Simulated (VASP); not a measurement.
**LiBiSe2: single point with r2SCAN**

The system is LiBiSe2.

```
CELL_PARAMETERS angstrom
2.05991 1.18929 6.61340
-2.05991 1.18929 6.61340
0.00000 -2.37858 6.61340
ATOMIC_POSITIONS crystal
Li 0.00000 0.00000 0.00000
Bi 0.50000 0.50000 0.50000
Se 0.25433 0.25433 0.25433
Se 0.74567 0.74567 0.74567
```

```json
{"Program": "VASP 6.6.1", "Task": "single point", "Functional": "r2SCAN", "Potentials or basis": "VASP PAW PBE potentials, release 64 (Li_sv, Bi_d, Se)", "Cutoff": "520 eV", "k mesh": "6 × 6 × 6", "Occupations": "fermi-dirac, width 0.02 eV", "Spin": "no spin polarisation", "Dipole correction": "no", "Further INCAR settings": "ALGO = Normal; EDIFF = 1e-07; NBANDS = 23"}
```

- Largest force: 0.030 eV/Å
- Band gap on the k mesh: 1.39 eV

Forces in eV/Å, atoms in the order of the input:
```
Li   0.000  0.000  0.000
Bi   0.000  0.000  0.000
Se   0.000  0.000  0.030
Se   0.000  0.000 -0.030
```

Levels at points of the mesh, in eV from the valence-band top:
```
           k point  band 12  band 13  band 14  band 15  band 16  band 17  band 18  band 19
(0.00, 0.00, 0.00)    -1.40    -1.31    -1.02    -1.02     1.67     2.39     2.39     6.46
(0.50, 0.00, 0.00)    -2.78    -2.52    -1.56    -1.06     2.27     3.75     4.18     5.68
(0.50, 0.50, 0.00)    -2.93    -2.06    -0.97    -0.92     1.92     2.85     3.21     4.61
(0.50, 0.50, 0.50)    -1.56    -0.86    -0.86     0.00     1.39     2.55     2.55     5.63
```

It took 14 min on 1 thread of Intel(R) Xeon(R) Platinum 8488C (Sapphire Rapids) (shared host), peak memory 0.47 GiB.

Caveat: the PAW data sets were made with another functional, which shifts forces and pressure a little; spin-orbit coupling is left out, which moves the levels of the heavy elements. A k mesh can miss the band edges.
